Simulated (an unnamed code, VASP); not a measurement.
One calculation of Te2Pt, two programs

```
CELL_PARAMETERS angstrom
3.99242 0.00000 0.00000
-1.99621 3.45753 0.00000
0.00000 0.00000 21.66000
ATOMIC_POSITIONS crystal
Te 0.33333 0.66667 0.35149
Te 0.66667 0.33333 0.48006
Pt 0.00000 0.00000 0.41584
```

Alike in both runs: task single point; functional PBE; k mesh 12 × 12 × 1; occupations gaussian, width 0.04 eV; no spin polarisation.

|  | VASP | unnamed code |
| --- | --- | --- |
| version | VASP 6.6.1 | unnamed code |
| potentials or method | VASP PAW PBE potentials, release 64 (Te, Pt), cutoff 400 eV | scalar-relativistic, plane waves, PAW |
| valence electrons in the cell | 22 | 50 |

The unnamed code gave:

```
gap on the k mesh at the Fermi level (eV) : 0.74
least direct gap on the mesh (eV)         : 1.24
rms of the force components (eV/Å)        : 0.070
```

Estimate VASP's values.

gap on the k mesh at the Fermi level (eV): 0.74; least direct gap on the mesh (eV): 1.23; rms of the force components (eV/Å): 0.061.

VASP's potentials hold 22 valence electrons a cell and the unnamed code's 50, so a difference there can come from the potentials and not from the codes.

Neither program's run includes spin-orbit coupling.

How long it took:

|  | VASP | unnamed code |
| --- | --- | --- |
| wall time | not given | 9.8 s |
| run on | 1 core | 2 threads |
| processor | Intel Xeon Platinum 8375C (Ice Lake) | Arm Neoverse V2 |
| launch command | `mpirun -np 1 vasp_std > vasp.out` | `dft run input.yaml --threads 2 --pin off --max-ram 5120MiB --backend cpu --events-out ev --progress --plain --runs-dir out` |

Each run was timed once on a shared host, so it is rough. A time includes anything else that the run computed. The unnamed code was a development build.
